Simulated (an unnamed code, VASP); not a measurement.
Two plane-wave programs on ZrS

INCAR

```
SYSTEM = ZrS
PREC     = Accurate       ! precision mode
ENCUT    = 520            ! plane-wave cutoff, eV
EDIFF    = 1E-6           ! SCF threshold, eV
ISMEAR   = 0              ! smearing method
SIGMA    = 0.15           ! smearing width, eV
LREAL    = .False.        ! projectors in reciprocal space
LASPH    = .True.         ! aspherical terms in the spheres
NELM     = 100            ! most SCF steps
ALGO     = Normal         ! electronic algorithm
ISIF     = 2              ! what is computed and relaxed
LWAVE    = .False.        ! write WAVECAR
LCHARG   = .False.        ! write CHGCAR
GGA      = PS             ! functional
NBANDS   = 16             ! bands
```

Contents of KPOINTS:

```
regular mesh
0
Gamma
  16 16 16
  0 0 0
```

File POSCAR:

```
ZrS
1.0
    0.0000000000      2.8546875000      2.6250000000
    2.6250000000      0.0000000000      2.6250000000
    2.6250000000      2.8546875000      0.0000000000
Zr S
1 1
Direct
    0.0000000000      0.0000000000      0.0000000000
    0.5000000000      0.5000000000      0.5000000000
```

Input for the unnamed code:

```yaml
crystal:
  lattice:
    - [0.0, 2.8546875, 2.625]
    - [2.625, 0.0, 2.625]
    - [2.625, 2.8546875, 0.0]
  atoms:
    - { symbol: Zr, position: [0.0, 0.0, 0.0] }
    - { symbol: S, position: [0.5, 0.5, 0.5] }
basis:
  ecutwfc: 420
kpoints:
  mp_grid: { grid: [16, 16, 16] }
hamiltonian:
  xc: pbesol
scf:
  occupations: { method: gaussian, width: 0.15 }
output:
  forces: true
  stress: true
  eigenvalues: true
```

Change from the starting cell: strain +0.0875 x Voigt [0, 1, 0, 0, 0, 0], atoms carried along.

Alike in both runs: task single point; functional PBEsol; k mesh 16 × 16 × 16; occupations gaussian, width 0.15 eV; no spin polarisation.

```csv
,VASP,unnamed code
version,VASP 6.6.1,unnamed code
potentials or method,"VASP PAW PBE potentials, release 64 (Zr_sv, S)","scalar-relativistic, plane waves, PAW"
plane-wave cutoff (eV),520,420
valence electrons in the cell,18,18
```

The unnamed code gave:

```
gap on the k mesh at the Fermi level (eV)                     : none
pressure (GPa)                                                : -12.7
traceless stress, the component that is largest in VASP (GPa) : -6.18
```

**Question.** Which values does VASP return?

**Answer.** gap on the k mesh at the Fermi level (eV): none; pressure (GPa): -12.5; traceless stress, the component that is largest in VASP (GPa): -6.25.

VASP's potentials were made for PBE, not for PBEsol. A gap of «none» marks a metal or a gap that the smearing closes. With one functional, cell and mesh, what is left measures potentials, basis and numerics.

Cost of the runs:

- unnamed code: 32 s of wall time on 1 thread of an Intel Xeon at 2.5 GHz (Skylake/Cascade Lake), started by `dft run input.yaml --threads 1 --pin off --max-ram 2560MiB --backend cpu --events-out ev --progress --plain --runs-dir out`.

Each time is that of a single run on a shared host, so it is rough. A time includes anything else that the run computed. The unnamed code was a development build. These times show the scale of the cost.
